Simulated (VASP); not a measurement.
Write the native input for VASP 6.6.1 that does the following.

```
Task                   : single point
Functional             : LDA
Potentials or basis    : VASP PAW LDA potentials, release 64 (W_sv, S)
Cutoff                 : 500 eV
k mesh                 : 6 × 6 × 6
Occupations            : gaussian, width 0.05 eV
Spin                   : collinear spin
Starting moments       : [2.0, 0.0, 0.0] μB
Hubbard terms          : W d U = 7.0 eV, J = 0.5 eV
Dipole correction      : no
LDAUTYPE               : 1
Hund's J               : 0.5
Further INCAR settings : ALGO = Normal; EDIFF = 1e-06; NBANDS = 24
```

The structure of WS2 lies in POSCAR:

```
WS2
1.0
    0.0000000000      3.0079352200      3.0079352200
    3.0079352200      0.0000000000      3.0079352200
    3.0079352200      3.0079352200      0.0000000000
W S
1 2
Direct
    0.0000000000      0.0000000000      0.0000000000
    0.2500000000      0.2500000000      0.2500000000
    0.7500000000      0.7500000000      0.7500000000
```

The input as run:

INCAR

```
ALGO = Normal
EDIFF = 1E-6
ENCUT = 500
GGA = CA
GGA_COMPAT = F
ISIF = 2
ISMEAR = 0
ISPIN = 2
LASPH = T
LCHARG = T
LDAU = T
LDAUJ = 0.5 0
LDAUL = 2 -1
LDAUPRINT = 1
LDAUTYPE = 1
LDAUU = 7 0
LELF = T
LMAXMIX = 4
LORBIT = 11
LREAL = F
LVHAR = T
LWAVE = F
MAGMOM = 2 0 0
NBANDS = 24
NELM = 200
PREC = Accurate
SIGMA = 0.05
```

KPOINTS

```
k-points
0
Gamma
  6 6 6
```

Potentials or basis: VASP PAW LDA potentials, release 64 (W_sv, S).

Launch:

```sh
$ cat potpaw_LDA.64/W_sv/POTCAR potpaw_LDA.64/S/POTCAR > POTCAR
$ mpirun -np 1 vasp_std > vasp.out
```

It gave:

```json
{"Pressure": "-3.4 GPa", "Band gap on the k mesh": "zero (filled and empty bands overlap)", "Net moment": "1.96 μB per cell", "Site moments": "W +1.72; S -0.05 μB", "Valence electrons inside the program's atomic spheres": "W 11.62; S 3.73"}
```

Caveat: the cell stands under tension; spin-orbit coupling is left out, which moves the levels of the heavy elements.

Run time: 35 s on 1 thread of Intel Xeon 8481C (shared host), peak memory 0.18 GiB.
